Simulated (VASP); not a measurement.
# Si4BN3 (Pm-3m) in VASP: single point with PBE

Aim: the single point of Si4BN3 with PBE.

Program: VASP 6.6.1. These are calculated values, not measurements. Logs are shortened: lines on timing, memory, paths and dates and some standing lists are left out, and cuts for length are marked.

## (1) The cell of the first run

Symmetry: Pm-3m, No. 221, cubic system. The conventional cell has a = 4.203 Å, b = 4.203 Å, c = 4.203 Å, α = 90.00°, β = 90.00°, γ = 90.00°. Within 2.8 Å of Si (site symmetry 4/mmm) lie 2 B at 2.10 Å and 4 N at 2.10 Å. Si (site symmetry m-3m) has 6 N at 2.10 Å within 2.8 Å. B (site symmetry m-3m) has 6 Si at 2.10 Å within 2.8 Å. Within 2.8 Å of N (site symmetry 4/mmm) lie 6 Si at 2.10 Å.

The cell was generated, and may not be a known phase.

## (2) Single point, PBE

The input, INCAR:

```
SYSTEM = Si4BN3
PREC = Accurate
ENCUT = 600
EDIFF = 1E-6
ISMEAR = 0
SIGMA = 0.2
LREAL = .FALSE.
LASPH = .TRUE.
NELM = 120
ALGO = Normal
ISIF = 2
LWAVE = .FALSE.
LCHARG = .TRUE.
GGA = PE
LELF = .TRUE.
LVHAR = .TRUE.
NBANDS = 27
GGA_COMPAT = .FALSE.
```

The input, KPOINTS:

```
Automatic mesh
0
G
  4 4 4
  0 0 0
```

The input, POSCAR:

```
Si4BN3
1.0
    4.2032006092      0.0000000000      0.0000000000
    0.0000000000      4.2032006092      0.0000000000
    0.0000000000      0.0000000000      4.2032006092
Si B N
4 1 3
Direct
    0.0000000000      0.5000000000      0.5000000000
    0.5000000000      0.0000000000      0.5000000000
    0.5000000000      0.5000000000      0.0000000000
    0.0000000000      0.0000000000      0.0000000000
    0.5000000000      0.5000000000      0.5000000000
    0.5000000000      0.0000000000      0.0000000000
    0.0000000000      0.5000000000      0.0000000000
    0.0000000000      0.0000000000      0.5000000000
```

Potentials or basis: VASP PAW PBE potentials, release 64 (Si, B, N).

Launch:

```bash
cat potpaw_PBE.64/Si/POTCAR potpaw_PBE.64/B/POTCAR potpaw_PBE.64/N/POTCAR > POTCAR
mpirun -np 1 vasp_std > vasp.out
```

OUTCAR:

```text
SYSTEM = Si4BN3
   PREC = Accurate
   ENCUT = 600
   EDIFF = 1E-6
   ISMEAR = 0
   LREAL = .FALSE.
   LASPH = .TRUE.
   NELM = 120
   ISIF = 2
   GGA = PE

 ion  position               nearest neighbor table
   1  0.000  0.500  0.500-   5 2.10   7 2.10   8 2.10   7 2.10   8 2.10   5 2.10   3 2.97   4 2.97
                             2 2.97   2 2.97   4 2.97   3 2.97   4 2.97   2 2.97   3 2.97   4 2.97
   2  0.500  0.000  0.500-   5 2.10   6 2.10   8 2.10   6 2.10   5 2.10   8 2.10   3 2.97   4 2.97
                             1 2.97   1 2.97   3 2.97   3 2.97   3 2.97   1 2.97   4 2.97   4 2.97
   3  0.500  0.500  0.000-   5 2.10   6 2.10   7 2.10   5 2.10   6 2.10   7 2.10   1 2.97   2 2.97
                             1 2.97   2 2.97   4 2.97   2 2.97   2 2.97   1 2.97   4 2.97   4 2.97
   4  0.000  0.000  0.000-   6 2.10   7 2.10   8 2.10   8 2.10   7 2.10   6 2.10   1 2.97   2 2.97
                             1 2.97   1 2.97   3 2.97   2 2.97   1 2.97   2 2.97   3 2.97   3 2.97
   5  0.500  0.500  0.500-   1 2.10   2 2.10   3 2.10   3 2.10   2 2.10   1 2.10
   6  0.500  0.000  0.000-   2 2.10   3 2.10   4 2.10   2 2.10   3 2.10   4 2.10
   7  0.000  0.500  0.000-   1 2.10   3 2.10   4 2.10   1 2.10   4 2.10   3 2.10
   8  0.000  0.000  0.500-   1 2.10   2 2.10   4 2.10   4 2.10   1 2.10   2 2.10

  LATTYP: Found a simple cubic cell.
 ALAT       =     4.2032006092

  Lattice vectors:

 A1 = (   4.2032006092,   0.0000000000,   0.0000000000)
 A2 = (   0.0000000000,   4.2032006092,   0.0000000000)
 A3 = (   0.0000000000,   0.0000000000,   4.2032006092)

Analysis of symmetry for initial positions (statically):
=====================================================================
 Subroutine PRICEL returns:
 Original cell was already a primitive cell.

 Routine SETGRP: Setting up the symmetry group for a
 simple cubic supercell.

 Subroutine GETGRP returns: Found 48 space group operations
 (whereof 48 operations were pure point group operations)
 out of a pool of 48 trial point group operations.

The static configuration has the point symmetry O_h .

Analysis of symmetry for dynamics (positions and initial velocities):
=====================================================================
 Subroutine PRICEL returns:
 Original cell was already a primitive cell.

 Routine SETGRP: Setting up the symmetry group for a
 simple cubic supercell.

 Subroutine GETGRP returns: Found 48 space group operations
 (whereof 48 operations were pure point group operations)
 out of a pool of 48 trial point group operations.

The dynamic configuration has the point symmetry O_h .

 Subroutine INISYM returns: Found 48 space group operations
 (whereof 48 operations are pure point group operations),
 and found     1 'primitive' translations

----------------------------------------------------------------------------------------

                                     Primitive cell

  volume of cell :      74.2575

  direct lattice vectors                    reciprocal lattice vectors
     4.203200609  0.000000000  0.000000000     0.237913936  0.000000000  0.000000000
     0.000000000  4.203200609  0.000000000     0.000000000  0.237913936  0.000000000
     0.000000000  0.000000000  4.203200609     0.000000000  0.000000000  0.237913936

  length of vectors
     4.203200609  4.203200609  4.203200609     0.237913936  0.237913936  0.237913936

  position of ions in fractional coordinates (direct lattice)
     0.000000000  0.500000000  0.500000000
     0.500000000  0.000000000  0.500000000
     0.500000000  0.500000000  0.000000000
     0.000000000  0.000000000  0.000000000
     0.500000000  0.500000000  0.500000000
     0.500000000  0.000000000  0.000000000
     0.000000000  0.500000000  0.000000000
     0.000000000  0.000000000  0.500000000

  ion indices of the primitive-cell ions
   primitive index   ion index
                 1           1
                 2           2
                 3           3
                 4           4
                 5           5
                 6           6
                 7           7
                 8           8

----------------------------------------------------------------------------------------

 KPOINTS: Automatic mesh

Automatic generation of k-mesh.
 Grid dimensions read from file:
 generate k-points for:    4    4    4

 Generating k-lattice:

  Cartesian coordinates                     Fractional coordinates (reciprocal lattice)
     0.059478484  0.000000000  0.000000000     0.250000000  0.000000000  0.000000000
     0.000000000  0.059478484  0.000000000     0.000000000  0.250000000  0.000000000
     0.000000000  0.000000000  0.059478484     0.000000000  0.000000000  0.250000000

  Length of vectors
     0.059478484  0.059478484  0.059478484

  Shift w.r.t. Gamma in fractional coordinates (k-lattice)
     0.000000000  0.000000000  0.000000000

 Subroutine IBZKPT returns following result:
 ===========================================

 Found     10 irreducible k-points:

 Following reciprocal coordinates:
            Coordinates               Weight
  0.000000  0.000000  0.000000      1.000000
  0.250000  0.000000  0.000000      6.000000
  0.500000  0.000000  0.000000      3.000000
  0.250000  0.250000  0.000000     12.000000
  0.500000  0.250000  0.000000     12.000000
  0.500000  0.500000  0.000000      3.000000
  0.250000  0.250000  0.250000      8.000000
  0.500000  0.250000  0.250000     12.000000
  0.500000  0.500000  0.250000      6.000000
  0.500000  0.500000  0.500000      1.000000
   k-points           NKPTS =     10   k-points in BZ     NKDIM =     10   number of bands    NBANDS=     27
   number of dos      NEDOS =    301   number of ions     NIONS =      8
   total plane-waves  NPLWV =  46656
   dimension x,y,z NGX =    36 NGY =   36 NGZ =   36
   dimension x,y,z NGXF=    72 NGYF=   72 NGZF=   72
   ions per type =               4   1   3
   NGX,Y,Z   is equivalent  to a cutoff of  14.24, 14.24, 14.24 a.u.
   NGXF,Y,Z  is equivalent  to a cutoff of  28.48, 28.48, 28.48 a.u.
 SYSTEM =  Si4BN3
   PREC   = accura    normal or accurate (medium, high low for compatibility)
   ISTART =      0    job   : 0-new  1-cont  2-samecut
   ICHARG =      2    charge: 1-file 2-atom 10-const
   ISPIN  =      1    spin polarized calculation?
   LNONCOLLINEAR =      F non collinear calculations
   LSORBIT =      F    spin-orbit coupling
   LASPH  =      T    aspherical Exc in radial PAW
   ENCUT  =  600.0 eV  44.10 Ry    6.64 a.u.   8.39  8.39  8.39*2*pi/ulx,y,z
   NELM   =    120;   NELMIN=  2; NELMDL= -5     # of ELM steps
   EDIFF  = 0.1E-05   stopping-criterion for ELM
   LREAL  =      F    real-space projection
   EDIFFG = 0.1E-04   stopping-criterion for IOM
   NSW    =      0    number of steps for IOM
   IBRION =     -1    ionic relax: 0-MD 1-quasi-New 2-CG
   NFREE  =      0    steps in history (QN), initial steepest desc. (CG)
   ISIF   =      2    stress and relaxation
   ISYM   =      2    0-nonsym 1-usesym 2-fastsym
   POTIM  = 0.5000    time-step for ionic-motion
   TEBEG  =    0.0;   TEEND  =   0.0 temperature during run
   PSTRESS=    0.0 pullay stress
   NELECT =      34.0000    total number of electrons
   NUPDOWN=      -1.0000    fix difference up-down
   EMIN   =  10.00;   EMAX   =-10.00  energy-range for DOS
   EFERMI =   0.00;   METHOD = LEGACY
   ISMEAR =     0;   SIGMA  =   0.20  broadening in eV -4-tet -1-fermi 0-gaus
   EFERMI_NEDOS =   21; number of points for ismear=-14 and -15
   IALGO  =     38    algorithm
   IMIX   =      4    mixing-type and parameters
     AMIX     =   0.40;   BMIX     =  1.00
     AMIX_MAG =   1.60;   BMIX_MAG =  1.00
  volume/ion in A,a.u.               =       9.28        62.64
  Fermi-wavevector in a.u.,A,eV,Ry     =   1.261792  2.384441 21.662086  1.592118
  Thomas-Fermi vector in A             =   2.395233
   LORBIT       =      0    0 simple, 1 ext, 2 COOP (PROOUT), +10 PAW based schemes
   GGA     = PE    functional components
   LHFCALC =     F    Hartree Fock is set to
   AEXX    =    0.0000 exact exchange contribution
   IVDW    =     0    specifies the selected vdW correction
   LEPSILON=     F    determine dielectric tensor
   LRPA    =     F    only Hartree local field effects (RPA)
 non-spin polarized calculation
 Gauss-broadening in eV      SIGMA  =   0.20
  energy-cutoff  :      600.00
  volume of cell :       74.26
 maximum number of plane-waves:      2517
 NGX is ok and might be reduce to    36

 number of electron      34.0000007 magnetization

 Free energy of the ion-electron system (eV)
  ---------------------------------------------------
  ext. energy  EPLUGINS =         0.00000000
  ---------------------------------------------------
  free energy    TOTEN  =       -51.73997390 eV

  energy without entropy =      -51.69791044  energy(sigma->0) =      -51.71894217

 E-fermi :  11.5833     XC(G=0): -12.1657

 val. band max:       11.5003827691   @ k =   0.2500   0.2500   0.2500
 cond. band min:      11.7848323470   @ k =   0.2500   0.2500   0.0000
 fundamental gap:      0.2844495779
 Fermi energy:        11.5832578410

 k-point     1 :       0.0000    0.0000    0.0000
  band No.  band energies     occupation
      1      -8.2605      2.00000
      2      -4.5418      2.00000
      3      -4.5418      2.00000
      4       1.2563      2.00000
      5       1.4032      2.00000
      6       1.4032      2.00000
[... 19 lines left out ...]
     26      19.6794      0.00000
     27      20.6194      0.00000

 k-point     2 :       0.2500    0.0000    0.0000
  band No.  band energies     occupation
      1      -7.8887      2.00000
      2      -5.2417      2.00000
      3      -4.4470      2.00000
      4       0.2437      2.00000
      5       1.8063      2.00000
      6       1.8063      2.00000
[... 232 lines left out ...]
 k-point    10 :       0.5000    0.5000    0.5000
  band No.  band energies     occupation
      1      -5.4770      2.00000
      2      -5.4770      2.00000
      3      -5.4770      2.00000
      4      -0.6740      2.00000
      5      -0.1515      2.00000
      6      -0.1515      2.00000
[... 19 lines left out ...]
     26      15.6543      0.00000
     27      15.6543      0.00000

------------------------ aborting loop because EDIFF is reached ----------------------------------------

  FORCE on cell =-STRESS in cart. coord.  units (eV):
  Direction    XX          YY          ZZ          XY          YZ          ZX
  --------------------------------------------------------------------------------------
  -------------------------------------------------------------------------------------
  Total       -0.3107035     -0.3107035     -0.3107035      0.0000000     -0.0000000     -0.0000000
  in kB       -6.7037277     -6.7037277     -6.7037277      0.0000000     -0.0000000     -0.0000000
  external PRESSURE =      -6.7037277 kB  Pullay stress =       0.0000000 kB

 VOLUME and BASIS-vectors are now :
 -----------------------------------------------------------------------------
  energy-cutoff  :      600.00
  volume of cell :       74.26
      direct lattice vectors                 reciprocal lattice vectors
     4.203200609  0.000000000  0.000000000     0.237913936  0.000000000  0.000000000
     0.000000000  4.203200609  0.000000000     0.000000000  0.237913936  0.000000000
     0.000000000  0.000000000  4.203200609     0.000000000  0.000000000  0.237913936

 POSITION                                       TOTAL-FORCE (eV/Angst)
 -----------------------------------------------------------------------------------
      0.00000      2.10160      2.10160         0.000000      0.000000      0.000000
      2.10160      0.00000      2.10160         0.000000      0.000000      0.000000
      2.10160      2.10160      0.00000         0.000000      0.000000      0.000000
      0.00000      0.00000      0.00000         0.000000      0.000000      0.000000
      2.10160      2.10160      2.10160         0.000000      0.000000      0.000000
      2.10160      0.00000      0.00000         0.000000      0.000000      0.000000
      0.00000      2.10160      0.00000         0.000000      0.000000      0.000000
      0.00000      0.00000      2.10160         0.000000      0.000000      0.000000
 -----------------------------------------------------------------------------------
    total drift:                                0.000000     -0.000000     -0.000000

  FREE ENERGIE OF THE ION-ELECTRON SYSTEM (eV)
  ---------------------------------------------------
  free  energy   TOTEN  =       -51.7399739032 eV

  energy  without entropy=      -51.6979104410  energy(sigma->0) =      -51.71894217
```

Wall time 35 s (1 thread of AMD EPYC (Zen 4), shared host); peak memory 0.17 GiB.

What came out:

- Free energy: -51.7400 eV
- Pressure: -0.7 GPa
- Band gap on the k mesh: zero (bands 17 and 18 overlap by 3.77 eV)

Levels at points of the mesh, in eV from the Fermi level:
```tsv
k point	band 12	band 13	band 14	band 15	band 16	band 17	band 18	band 19	band 20	band 21
(0.00, 0.00, 0.00)	-5.30	-5.30	-3.60	-3.60	-3.13	-1.69	-1.69	-1.69	2.17	2.17
(0.50, 0.00, 0.00)	-5.05	-5.05	-4.61	-3.09	-3.09	0.31	1.03	1.06	2.76	4.10
(0.50, 0.50, 0.00)	-5.18	-4.21	-4.10	-2.25	-2.25	1.76	2.01	2.01	2.28	3.93
(0.50, 0.50, 0.50)	-3.98	-3.98	-1.24	-1.24	-1.24	1.13	1.13	1.13	3.86	3.86
```

Caveat: the k points lie up to 0.37 Å⁻¹ apart, too coarse for converged energies and pressures of a metal.

The gap in the log of VASP goes by the Fermi energy; the results here count the filled bands.